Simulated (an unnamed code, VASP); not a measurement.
Two plane-wave programs on AlNi3

```xyz
4
Lattice="-0.1305 2.6580 2.6580 2.6580 -0.1305 2.6580 2.6580 2.6580 -0.1305" Properties=species:S:1:pos:R:3 pbc="T T T"
Al    2.5927    2.5927    2.5927
Ni    1.2964    1.2964    1.2964
Ni    0.0000    0.0000    0.0000
Ni    3.8891    3.8891    3.8891
```

Alike in both runs: task single point; functional PBEsol; k mesh 14 × 14 × 14; occupations gaussian, width 0.15 eV; no spin polarisation.

|  | VASP | unnamed code |
| --- | --- | --- |
| version | VASP 6.6.1 | unnamed code |
| potentials or method | VASP PAW PBE potentials, release 64 (Al, Ni) | scalar-relativistic, plane waves, PAW |
| plane-wave cutoff (eV) | 520 | 520 |
| valence electrons in the cell | 33 | 57 |

VASP gave:

```
gap on the k mesh at the Fermi level (eV)                     : none
pressure (GPa)                                                : 21.8
traceless stress, the component that is largest in VASP (GPa) : 11.00
rms of the force components (eV/Å)                            : 0.060
```

Question: Which values does the unnamed code return?

Answer: gap on the k mesh at the Fermi level (eV): none; pressure (GPa): 21.9; traceless stress, the component that is largest in VASP (GPa): 11.07; rms of the force components (eV/Å): 0.066.

VASP's potentials were made for PBE, not for PBEsol, and the unnamed code warns of the same on its side. Atom by atom the forces differ by 0.006 eV/Å (rms over components). A gap of «none» marks a metal or a gap that the smearing closes. The functional is the same, so the differences come from potentials, cutoffs and numerics. VASP's potentials hold 33 valence electrons a cell and the unnamed code's 57, so a difference there can come from the potentials and not from the codes.

Run times:

|  | VASP | unnamed code |
| --- | --- | --- |
| wall time | not given | 7.9 s |
| run on | 1 core | 4 threads |
| processor | Intel Xeon 6975P-C (Granite Rapids) | AMD EPYC 7R43 (Zen 3) |
| launch command | `mpirun -np 1 vasp_std > vasp.out` | `dft run input.yaml --threads 4 --pin off --max-ram 8192MiB --backend cpu --events-out ev --progress --plain --runs-dir out` |

Each run was timed once on a host shared with other jobs, which can slow it. A time includes anything else that the run computed. The unnamed code was a development build.
